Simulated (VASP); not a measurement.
Input of a VASP 6.6.1 run:

The input INCAR:

```
SYSTEM = Ca7MoF16
  PREC = Accurate
  ENCUT = 520
  EDIFF = 1E-6
  ISMEAR = -1
  SIGMA = 0.05
  LREAL = .False.
  LASPH = .True.
  NELM = 120
  ALGO = Normal
  ISIF = 2
  LWAVE = .False.
  LCHARG = .True.
  GGA = PS
  LELF = .True.
  LVHAR = .True.
  NELECT = 194.0
  NBANDS = 116
  GGA_COMPAT = .False.
```

The input KPOINTS:

```
regular mesh
0
Gamma
  1 1 1
  0 0 0
```

The input POSCAR:

```
Ca7MoF16
1.0
   10.8426760000      0.0000000000      0.0000000000
    0.0000000000      5.4213380000      0.0000000000
    0.0000000000      0.0000000000      5.4213380000
F Ca Mo
16 7 1
Direct
    0.3813530000      0.2582650000      0.2638230000
    0.8759570000      0.2294180000      0.2605410000
    0.1336290000      0.7490700000      0.2545250000
    0.6231340000      0.7504950000      0.2355240000
    0.1262280000      0.2482150000      0.7800330000
    0.6246420000      0.2468780000      0.7818940000
    0.1293200000      0.2457980000      0.2501590000
    0.6188470000      0.2503460000      0.2551890000
    0.3694750000      0.7561150000      0.7169560000
    0.8720990000      0.7548920000      0.7479950000
    0.3750890000      0.7382870000      0.2677200000
    0.8728470000      0.7743510000      0.2642910000
    0.3744420000      0.2624990000      0.7556850000
    0.8775750000      0.2411440000      0.7518560000
    0.1359890000      0.7535890000      0.7485020000
    0.6205710000      0.7648430000      0.7573500000
    0.0041750000      0.9997520000      0.9799560000
    0.4993330000      0.9822590000      0.9981280000
    0.2432110000      0.4964930000      0.0160800000
    0.7407900000      0.5139420000      0.0033930000
    0.2635580000      0.0066230000      0.4893500000
    0.7421540000      0.0099990000      0.4927970000
    0.0084630000      0.4899320000      0.4957700000
    0.4912260000      0.4878910000      0.5022070000
```

Potentials or basis: VASP PAW PBE potentials, release 64 (F, Ca_sv, Mo_sv).

Run with:

```console
$ cat potpaw_PBE.64/F/POTCAR potpaw_PBE.64/Ca_sv/POTCAR potpaw_PBE.64/Mo_sv/POTCAR > POTCAR
$ mpirun -np 1 vasp_gam > vasp.out
```

Q: What does it give for the largest force?

A: 3.338 eV/Å.

Forces on the atoms (eV/Å):
```
F    1.444  1.098  0.868
F   -0.380  0.845 -0.304
F    0.179  0.053 -0.037
F   -1.366 -0.838  1.497
F    0.645  0.355 -0.864
F   -1.387  1.012 -1.574
F    0.476 -0.056  0.433
F   -1.573  1.304  1.442
F    2.113 -1.746  0.151
F   -0.396 -0.416  0.133
F    1.755 -1.289  0.269
F   -0.269 -0.815 -0.338
F    1.615  1.070 -1.182
F   -0.555  0.476 -0.058
F    0.175 -0.143 -0.078
F   -1.174 -1.420 -1.463
Ca  -0.324 -0.399  0.688
Ca  -0.108  0.382 -0.026
Ca  -1.530  0.349 -0.568
Ca   2.542 -0.300 -0.210
Ca  -3.318 -0.035  0.370
Ca   2.098 -0.293  0.544
Ca  -0.408  0.301  0.318
Mo  -0.256  0.505 -0.010
```

Caveat: the k points lie up to 1.16 Å⁻¹ apart, too coarse for converged energies, forces and pressures; the cell carries a net charge on a neutralising background, which shifts energy and pressure; the PAW data sets were made with another functional, which shifts forces and pressure a little.

The PBEsol single point behind this (24 atoms in its input) took 3 min on one MPI rank of Intel Xeon 8259CL. The host was shared with other jobs.
